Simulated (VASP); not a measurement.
A run of VASP 6.6.1:

File POSCAR:

```
Bi
1.0
    2.2672586491      1.3090023913      4.1166667488
   -2.2672586491      1.3090023913      4.1166667488
    0.0000000000     -2.6180047827      4.1166667487
Bi
2
Direct
    0.2317091399      0.2317091399      0.2317091399
    0.7682908601      0.7682908601      0.7682908601
```

INCAR.step1

```
SYSTEM = Bi
PREC = Accurate
ENCUT = 520
ISMEAR = -1
SIGMA = 0.3
LREAL = .FALSE.
LASPH = .TRUE.
NELM = 80
NBANDS = 22
GGA = PE
ALGO = Normal
EDIFF = 1E-4
LWAVE = .TRUE.
LCHARG = .FALSE.
```

Contents of INCAR.step2:

```
SYSTEM = Bi
PREC = Accurate
ENCUT = 520
EDIFF = 1E-7
ISMEAR = -1
SIGMA = 0.3
LREAL = .FALSE.
LASPH = .TRUE.
NELM = 80
ALGO = Normal
ISIF = 2
LWAVE = .FALSE.
LCHARG = .FALSE.
METAGGA = R2SCAN
LMIXTAU = .TRUE.
NBANDS = 22
ISTART = 1
```

Contents of KPOINTS:

```
Automatic mesh
0
G
  9 9 9
  0 0 0
```

Potentials or basis: VASP PAW PBE potentials, release 64 (Bi_d).

The run is started by

```bash
$ cat potpaw_PBE.64/Bi_d/POTCAR > POTCAR
$ cp INCAR.step1 INCAR
$ mpirun -np 1 vasp_std > vasp.out
$ cp INCAR.step2 INCAR
$ mpirun -np 1 vasp_std > vasp.out
```

Hardware: 1 thread of Intel(R) Xeon(R) Platinum 8488C (Sapphire Rapids), on a shared host.

Task: How long does it take, and how much memory?

Result: Run time: 5 min on 1 thread of Intel(R) Xeon(R) Platinum 8488C (Sapphire Rapids), with other jobs on the host, peak memory 0.28 GiB. Counts: k points 85.
